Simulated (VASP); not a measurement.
A run of VASP 6.6.1 is set up as follows.

Contents of INCAR:

```
PREC = Accurate ; ENCUT = 500
EDIFF = 1E-7 ; ISMEAR = -1
SIGMA = 0.05 ; LREAL = False
LASPH = True ; NELM = 120
ALGO = Normal ; ISIF = 3
LWAVE = False ; LCHARG = False
GGA = PS ; IBRION = 2
NSW = 80 ; EDIFFG = -0.01
GGA_COMPAT = False ; NELMIN = 4
```

File KPOINTS:

```
regular mesh
0
Gamma
  9 9 9
```

The input POSCAR:

```
Sn
1.0
    0.0000000000      3.2333428000      3.2333428000
    3.2333428000      0.0000000000      3.2333428000
    3.2333428000      3.2333428000      0.0000000000
Sn
2
Direct
    0.0000000000      0.0000000000      0.0000000000
    0.2500000000      0.2500000000      0.2500000000
```

Potentials or basis: VASP PAW PBE potentials, release 64 (Sn_d).

Run with:

```sh
$ cat potpaw_PBE.64/Sn_d/POTCAR > POTCAR
$ mpirun -np 1 vasp_std > vasp.out
```

(1) Predict the relaxed cell.

(2) Estimate the band gap on the k mesh.

(3) Estimate the space group after relaxing (to 0.1 Å).

Answers

(1) a = 4.623 Å, b = 4.623 Å, c = 4.623 Å, α = 60.00°, β = 60.00°, γ = 60.00°.

(2) zero (bands 14 and 15 overlap by 0.17 eV).

(3) Fd-3m (No. 227).

Caveat: spin-orbit coupling is left out, which moves the levels of the heavy elements.

Run time: the PBEsol cell relaxation behind this (2 atoms in its input) needed 90 s (wall time) on one MPI rank of Intel Xeon 8481C. The host was shared, so the time is rough.
